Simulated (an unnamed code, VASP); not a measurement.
ScAl3: VASP beside the unnamed code

```
Sc Al
1.0
     3.90845    0.00000    0.00000
     0.00000    4.23415    0.00000
     0.00000    0.00000    4.07130
Sc Al
1 3
Direct
  0.00000 0.00000 0.00000
  0.50000 0.00000 0.50000
  0.00000 0.50000 0.50000
  0.50000 0.50000 0.00000
```

Change from the starting cell: strain -0.0400 x Voigt [1, -1, 0, 0, 0, 0], atoms carried along.

Alike in both runs: task single point; functional PBEsol; k mesh 12 × 12 × 12; occupations gaussian, width 0.15 eV; no spin polarisation.

```csv
,VASP,unnamed code
version,VASP 6.6.1,unnamed code
potentials or method,"VASP PAW PBE potentials, release 64 (Sc_sv, Al)","scalar-relativistic, plane waves, PAW"
plane-wave cutoff (eV),520,420
valence electrons in the cell,20,20
```

The unnamed code gave:

| Quantity | Value |
| --- | --- |
| gap on the k mesh at the Fermi level (eV) | none |
| pressure (GPa) | 0.5 |
| traceless stress, the component that is largest in VASP (GPa) | -5.96 |

Question: Which values does VASP return?

Answer: gap on the k mesh at the Fermi level (eV): none; pressure (GPa): 0.6; traceless stress, the component that is largest in VASP (GPa): -5.97.

VASP's potentials were made for PBE, not for PBEsol. A gap of «none» marks a metal or a gap that the smearing closes. The functional is the same, so the differences come from potentials, cutoffs and numerics.

How long it took:

|  | VASP | unnamed code |
| --- | --- | --- |
| wall time | not given | 15 s |
| run on | 1 core | 1 thread |
| processor | AMD EPYC 9R45 (Zen 5) | Arm Neoverse V2 |
| launch command | `mpirun -np 1 vasp_std > vasp.out` | `dft run input.yaml --threads 1 --pin off --max-ram 2560MiB --backend cpu --events-out ev --progress --plain --runs-dir out` |

Each time is that of a single run on a host shared with other jobs, which can slow it. A time includes anything else that the run computed. The unnamed code was a development build.
